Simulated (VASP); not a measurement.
Here is a VASP 6.6.1 calculation.

Contents of INCAR:

```
SYSTEM = Al3BP4
PREC     = Accurate       ! precision mode
ENCUT    = 500            ! plane-wave cutoff, eV
EDIFF    = 1E-7           ! SCF threshold, eV
ISMEAR   = 0              ! smearing method
SIGMA    = 0.2            ! smearing width, eV
LREAL    = .FALSE.        ! projectors in reciprocal space
LASPH    = .TRUE.         ! aspherical terms in the spheres
NELM     = 120            ! most SCF steps
ALGO     = Normal         ! electronic algorithm
ISIF     = 3              ! what is computed and relaxed
LWAVE    = .FALSE.        ! write WAVECAR
LCHARG   = .FALSE.        ! write CHGCAR
GGA      = PE             ! functional
IBRION   = 2              ! ionic algorithm
NSW      = 36             ! ionic steps
EDIFFG   = -0.08          ! ionic threshold
GGA_COMPAT= .FALSE.      
NELMIN   = 4
```

Contents of KPOINTS:

```
regular mesh
0
G
  5 5 2
  0 0 0
```

The input POSCAR:

```
Al3BP4
1.0
    3.4799931400      0.0000000000      0.0000000000
   -1.7399965700      3.0137624700      0.0000000000
    0.0000000000      0.0000000000     11.3129676300
Al B P
3 1 4
Direct
    0.0000000000      0.0000000000      0.7495549900
    0.3333333300      0.6666666700      0.0084400000
    0.3333333300      0.6666666700      0.4905239900
    0.0000000000      0.0000000000      0.2467410000
    0.0000000000      0.0000000000      0.0747180000
    0.0000000000      0.0000000000      0.5580999900
    0.3333333300      0.6666666700      0.2964119900
    0.3333333300      0.6666666700      0.8163080200
```

Potentials or basis: VASP PAW PBE potentials, release 64 (Al, B, P).

Launch:

```console
$ cat potpaw_PBE.64/Al/POTCAR potpaw_PBE.64/B/POTCAR potpaw_PBE.64/P/POTCAR > POTCAR
$ mpirun -np 1 vasp_std > vasp.out
```

Q: What does it give for the relaxed volume?

A: 18.63 Å³/atom.

Q: What does it give for the space group after relaxing (to 0.1 Å)?

A: P3m1 (No. 156).

Step by step:
| step | energy change (eV) | largest force (eV/Å) | pressure (GPa) | volume (Å³) |
| --- | --- | --- | --- | --- |
| 1 | 0.0000 | 1.9768 | 34.40 | 118.65 |
| 2 | -1.2714 | 1.1094 | -12.20 | 182.12 |
| 3 | -2.8046 | 0.8000 | -0.51 | 149.89 |
| 4 | -2.8055 | 0.7881 | -0.09 | 149.22 |
| 5 | -2.8418 | 0.2284 | -0.07 | 149.36 |
| 6 | -2.8431 | 0.2825 | -0.05 | 149.39 |
| 7 | -2.8491 | 0.1393 | -0.04 | 149.27 |
| 8 | -2.8512 | 0.1389 | -0.02 | 149.16 |
| 9 | -2.8527 | 0.0652 | 0.00 | 149.06 |

Caveat: the volume moved by over 15 % at a fixed basis, so the end points are rough; the relaxation stopped at a loose force limit of 0.08 eV/Å, so its end isn't a converged minimum.

Time and hardware: the PBE cell relaxation behind this (8 atoms in its input) needed 3 min on one MPI rank of Intel Xeon 8481C. The host was shared with other jobs, which can slow a run.
